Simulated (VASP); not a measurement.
# Mg3S2 (F-43m) in VASP: single point with PBE

Aim: the single point of Mg3S2 with PBE.

Everything below comes from runs of VASP 6.6.1. Logs are shortened: lines on timing, memory, paths and dates and some standing lists are left out, and cuts for length are marked.

### Step 1. The cell of the first run

The structure is cubic, space group F-43m (No. 216). The conventional cell has a = 10.693 Å, b = 10.693 Å, c = 10.693 Å, α = 90.00°, β = 90.00°, γ = 90.00°. Within 3.2 Å of Mg (site symmetry 2mm) lie 2 S at 2.39 Å. S (site symmetry 3m) has 3 Mg at 2.39 Å within 3.2 Å.

The cell was generated, and may not be a known phase.

### Step 2. Single point, PBE

INCAR

```
SYSTEM = Mg3S2
PREC = Accurate
ENCUT = 600
EDIFF = 1E-6
ISMEAR = 0
SIGMA = 0.2
LREAL = .False.
LASPH = .True.
NELM = 120
ALGO = Normal
ISIF = 2
LWAVE = .False.
LCHARG = .True.
GGA = PE
LELF = .True.
LVHAR = .True.
NBANDS = 29
GGA_COMPAT = .False.
```

KPOINTS

```
regular mesh
0
Gamma
  3 3 3
  0 0 0
```

POSCAR

```
Mg3S2
1.0
    0.0000000000      5.3466076161      5.3466076161
    5.3466076161      0.0000000000      5.3466076161
    5.3466076161      5.3466076161      0.0000000000
Mg S
6 4
Direct
    0.2502120105      0.7497879895      0.7497879895
    0.7497879895      0.2502120105      0.2502120105
    0.7497879895      0.2502120105      0.7497879895
    0.2502120105      0.7497879895      0.2502120105
    0.7497879895      0.7497879895      0.2502120105
    0.2502120105      0.2502120105      0.7497879895
    0.8643867719      0.8643867719      0.8643867719
    0.8643867719      0.8643867719      0.4068396842
    0.8643867719      0.4068396842      0.8643867719
    0.4068396842      0.8643867719      0.8643867719
```

Potentials or basis: VASP PAW PBE potentials, release 64 (Mg, S).

On the command line:

```bash
> cat potpaw_PBE.64/Mg/POTCAR potpaw_PBE.64/S/POTCAR > POTCAR
> mpirun -np 1 vasp_std > vasp.out
```

OUTCAR:

```text
SYSTEM = Mg3S2
   PREC = Accurate
   ENCUT = 600
   EDIFF = 1E-6
   ISMEAR = 0
   LREAL = .False.
   LASPH = .True.
   NELM = 120
   ISIF = 2
   GGA = PE

 ion  position               nearest neighbor table
   1  0.250  0.750  0.750-  10 2.39   7 2.39
   2  0.750  0.250  0.250-   8 2.39   9 2.39
   3  0.750  0.250  0.750-   9 2.39   7 2.39
   4  0.250  0.750  0.250-   8 2.39  10 2.39
   5  0.750  0.750  0.250-   8 2.39   7 2.39
   6  0.250  0.250  0.750-   9 2.39  10 2.39
   7  0.864  0.864  0.864-   1 2.39   3 2.39   5 2.39
   8  0.864  0.864  0.407-   5 2.39   4 2.39   2 2.39
   9  0.864  0.407  0.864-   3 2.39   2 2.39   6 2.39
  10  0.407  0.864  0.864-   1 2.39   4 2.39   6 2.39

  LATTYP: Found a face centered cubic cell.
 ALAT       =    10.6932152322

  Lattice vectors:

 A1 = (   0.0000000000,   5.3466076161,   5.3466076161)
 A2 = (   5.3466076161,   0.0000000000,   5.3466076161)
 A3 = (   5.3466076161,   5.3466076161,   0.0000000000)

Analysis of symmetry for initial positions (statically):
=====================================================================
 Subroutine PRICEL returns:
 Original cell was already a primitive cell.

 Routine SETGRP: Setting up the symmetry group for a
 face centered cubic supercell.

 Subroutine GETGRP returns: Found 24 space group operations
 (whereof 24 operations were pure point group operations)
 out of a pool of 48 trial point group operations.

The static configuration has the point symmetry T_d .

Analysis of symmetry for dynamics (positions and initial velocities):
=====================================================================
 Subroutine PRICEL returns:
 Original cell was already a primitive cell.

 Routine SETGRP: Setting up the symmetry group for a
 face centered cubic supercell.

 Subroutine GETGRP returns: Found 24 space group operations
 (whereof 24 operations were pure point group operations)
 out of a pool of 48 trial point group operations.

The dynamic configuration has the point symmetry T_d .

 Subroutine INISYM returns: Found 24 space group operations
 (whereof 24 operations are pure point group operations),
 and found     1 'primitive' translations

----------------------------------------------------------------------------------------

                                     Primitive cell

  volume of cell :     305.6785

  direct lattice vectors                    reciprocal lattice vectors
     0.000000000  5.346607616  5.346607616    -0.093517242  0.093517242  0.093517242
     5.346607616  0.000000000  5.346607616     0.093517242 -0.093517242  0.093517242
     5.346607616  5.346607616  0.000000000     0.093517242  0.093517242 -0.093517242

  length of vectors
     7.561245003  7.561245003  7.561245003     0.161976615  0.161976615  0.161976615

  position of ions in fractional coordinates (direct lattice)
     0.250212011  0.749787989  0.749787989
     0.749787989  0.250212011  0.250212011
     0.749787989  0.250212011  0.749787989
     0.250212011  0.749787989  0.250212011
     0.749787989  0.749787989  0.250212011
     0.250212011  0.250212011  0.749787989
     0.864386772  0.864386772  0.864386772
     0.864386772  0.864386772  0.406839684
     0.864386772  0.406839684  0.864386772
     0.406839684  0.864386772  0.864386772

  ion indices of the primitive-cell ions
   primitive index   ion index
                 1           1
                 2           2
                 3           3
                 4           4
                 5           5
                 6           6
                 7           7
                 8           8
                 9           9
                10          10

----------------------------------------------------------------------------------------

 KPOINTS: regular mesh

Automatic generation of k-mesh.
 Grid dimensions read from file:
 generate k-points for:    3    3    3

 Generating k-lattice:

  Cartesian coordinates                     Fractional coordinates (reciprocal lattice)
    -0.031172414  0.031172414  0.031172414     0.333333333  0.000000000  0.000000000
     0.031172414 -0.031172414  0.031172414     0.000000000  0.333333333  0.000000000
     0.031172414  0.031172414 -0.031172414     0.000000000  0.000000000  0.333333333

  Length of vectors
     0.053992205  0.053992205  0.053992205

  Shift w.r.t. Gamma in fractional coordinates (k-lattice)
     0.000000000  0.000000000  0.000000000

 Subroutine IBZKPT returns following result:
 ===========================================

 Found      4 irreducible k-points:

 Following reciprocal coordinates:
            Coordinates               Weight
  0.000000  0.000000  0.000000      1.000000
  0.333333  0.000000  0.000000      8.000000
  0.333333  0.333333  0.000000      6.000000
 -0.333333  0.333333  0.000000     12.000000
   k-points           NKPTS =      4   k-points in BZ     NKDIM =      4   number of bands    NBANDS=     29
   number of dos      NEDOS =    301   number of ions     NIONS =     10
   total plane-waves  NPLWV = 216000
   dimension x,y,z NGX =    60 NGY =   60 NGZ =   60
   dimension x,y,z NGXF=   120 NGYF=  120 NGZF=  120
   ions per type =               6   4
   NGX,Y,Z   is equivalent  to a cutoff of  13.19, 13.19, 13.19 a.u.
   NGXF,Y,Z  is equivalent  to a cutoff of  26.38, 26.38, 26.38 a.u.
 SYSTEM =  Mg3S2
   PREC   = accura    normal or accurate (medium, high low for compatibility)
   ISTART =      0    job   : 0-new  1-cont  2-samecut
   ICHARG =      2    charge: 1-file 2-atom 10-const
   ISPIN  =      1    spin polarized calculation?
   LNONCOLLINEAR =      F non collinear calculations
   LSORBIT =      F    spin-orbit coupling
   LASPH  =      T    aspherical Exc in radial PAW
   ENCUT  =  600.0 eV  44.10 Ry    6.64 a.u.  15.10 15.10 15.10*2*pi/ulx,y,z
   NELM   =    120;   NELMIN=  2; NELMDL= -5     # of ELM steps
   EDIFF  = 0.1E-05   stopping-criterion for ELM
   LREAL  =      F    real-space projection
[... 7 lines left out ...]
   TEBEG  =    0.0;   TEEND  =   0.0 temperature during run
   PSTRESS=    0.0 pullay stress
   NELECT =      36.0000    total number of electrons
   NUPDOWN=      -1.0000    fix difference up-down
   EMIN   =  10.00;   EMAX   =-10.00  energy-range for DOS
   EFERMI =   0.00;   METHOD = LEGACY
   ISMEAR =     0;   SIGMA  =   0.20  broadening in eV -4-tet -1-fermi 0-gaus
   EFERMI_NEDOS =   21; number of points for ismear=-14 and -15
   IALGO  =     38    algorithm
   IMIX   =      4    mixing-type and parameters
     AMIX     =   0.40;   BMIX     =  1.00
     AMIX_MAG =   1.60;   BMIX_MAG =  1.00
  volume/ion in A,a.u.               =      30.57       206.28
  Fermi-wavevector in a.u.,A,eV,Ry     =   0.802455  1.516420  8.761254  0.643934
  Thomas-Fermi vector in A             =   1.910136
   LORBIT       =      0    0 simple, 1 ext, 2 COOP (PROOUT), +10 PAW based schemes
   GGA     = PE    functional components
   LHFCALC =     F    Hartree Fock is set to
   AEXX    =    0.0000 exact exchange contribution
   IVDW    =     0    specifies the selected vdW correction
   LEPSILON=     F    determine dielectric tensor
   LRPA    =     F    only Hartree local field effects (RPA)
 non-spin polarized calculation
 Gauss-broadening in eV      SIGMA  =   0.20
  energy-cutoff  :      600.00
  volume of cell :      305.68
 maximum number of plane-waves:     10233
   NGX = 31   NGY = 31   NGZ = 31

 number of electron      35.9999999 magnetization

 Free energy of the ion-electron system (eV)
  ---------------------------------------------------
  ext. energy  EPLUGINS =         0.00000000
  ---------------------------------------------------
  free energy    TOTEN  =       -30.02434612 eV

  energy without entropy =      -29.93859608  energy(sigma->0) =      -29.98147110

 E-fermi :   1.4608     XC(G=0):  -7.3800

 val. band max:        1.3353950207   @ k =  -0.3333   0.3333   0.0000
 cond. band min:       1.6198871718   @ k =  -0.3333   0.3333   0.0000
 fundamental gap:      0.2844921511
 Fermi energy:         1.4608205781

 k-point     1 :       0.0000    0.0000    0.0000
  band No.  band energies     occupation
      1     -11.2549      2.00000
      2     -10.6022      2.00000
      3     -10.6022      2.00000
      4     -10.6022      2.00000
      5      -2.7758      2.00000
      6      -2.7758      2.00000
[... 21 lines left out ...]
     28       5.4974      0.00000
     29       5.4974      0.00000

 k-point     2 :       0.3333    0.0000    0.0000
  band No.  band energies     occupation
      1     -11.1584      2.00000
      2     -10.7220      2.00000
      3     -10.6054      2.00000
      4     -10.6054      2.00000
      5      -3.0148      2.00000
      6      -2.6640      2.00000
[... 21 lines left out ...]
     28       5.8386      0.00000
     29       5.8386      0.00000

 k-point     3 :       0.3333    0.3333    0.0000
  band No.  band energies     occupation
      1     -11.1144      2.00000
      2     -10.7676      2.00000
      3     -10.6095      2.00000
      4     -10.6095      2.00000
      5      -3.0279      2.00000
      6      -2.6438      2.00000
[... 21 lines left out ...]
     28       5.4538      0.00000
     29       6.1723      0.00000

 k-point     4 :      -0.3333    0.3333    0.0000
  band No.  band energies     occupation
      1     -11.0488      2.00000
      2     -10.8398      2.00000
      3     -10.6131      2.00000
      4     -10.6090      2.00000
      5      -3.0419      2.00000
      6      -2.7282      2.00000
[... 21 lines left out ...]
     28       6.0531      0.00000
     29       6.0982      0.00000

------------------------ aborting loop because EDIFF is reached ----------------------------------------

  FORCE on cell =-STRESS in cart. coord.  units (eV):
  Direction    XX          YY          ZZ          XY          YZ          ZX
  --------------------------------------------------------------------------------------
  -------------------------------------------------------------------------------------
  Total       -0.7624319     -0.7624319     -0.7624319     -0.0000000      0.0000000      0.0000000
  in kB       -3.9961951     -3.9961951     -3.9961951     -0.0000000      0.0000000      0.0000000
  external PRESSURE =      -3.9961951 kB  Pullay stress =       0.0000000 kB

 VOLUME and BASIS-vectors are now :
 -----------------------------------------------------------------------------
  energy-cutoff  :      600.00
  volume of cell :      305.68
      direct lattice vectors                 reciprocal lattice vectors
     0.000000000  5.346607616  5.346607616    -0.093517242  0.093517242  0.093517242
     5.346607616  0.000000000  5.346607616     0.093517242 -0.093517242  0.093517242
     5.346607616  5.346607616  0.000000000     0.093517242  0.093517242 -0.093517242

 POSITION                                       TOTAL-FORCE (eV/Angst)
 -----------------------------------------------------------------------------------
      8.01764      5.34661      5.34661         0.019668      0.000000      0.000000
      2.67557      5.34661      5.34661        -0.019668      0.000000      0.000000
      5.34661      8.01764      5.34661         0.000000      0.019668      0.000000
      5.34661      2.67557      5.34661         0.000000     -0.019668      0.000000
      5.34661      5.34661      8.01764         0.000000      0.000000      0.019668
      5.34661      5.34661      2.67557         0.000000      0.000000     -0.019668
      9.24307      9.24307      9.24307        -0.021107     -0.021107     -0.021107
      6.79675      6.79675      9.24307         0.021107      0.021107     -0.021107
      6.79675      9.24307      6.79675         0.021107     -0.021107      0.021107
      9.24307      6.79675      6.79675        -0.021107      0.021107      0.021107
 -----------------------------------------------------------------------------------
    total drift:                                0.000000      0.000000      0.000000

  FREE ENERGIE OF THE ION-ELECTRON SYSTEM (eV)
  ---------------------------------------------------
  free  energy   TOTEN  =       -30.0243461176 eV

  energy  without entropy=      -29.9385960810  energy(sigma->0) =      -29.98147110
```

It took 54 s on 1 thread of Intel Xeon 8481C, shared host; peak memory 0.49 GiB.

What came out:

- Free energy: -30.0243 eV
- Pressure: -0.4 GPa
- Largest force: 0.037 eV/Å
- Band gap on the k mesh: zero (filled and empty bands overlap)

Forces on the atoms (eV/Å):
```
Mg   0.020  0.000  0.000
Mg  -0.020  0.000  0.000
Mg   0.000  0.020  0.000
Mg   0.000 -0.020  0.000
Mg   0.000  0.000  0.020
Mg   0.000  0.000 -0.020
S   -0.021 -0.021 -0.021
S    0.021  0.021 -0.021
S    0.021 -0.021  0.021
S   -0.021  0.021  0.021
```

Caveat: semilocal functionals underestimate gaps, and a narrow one can read as zero.

The gap in the log of VASP goes by the Fermi energy; the results here count the filled bands.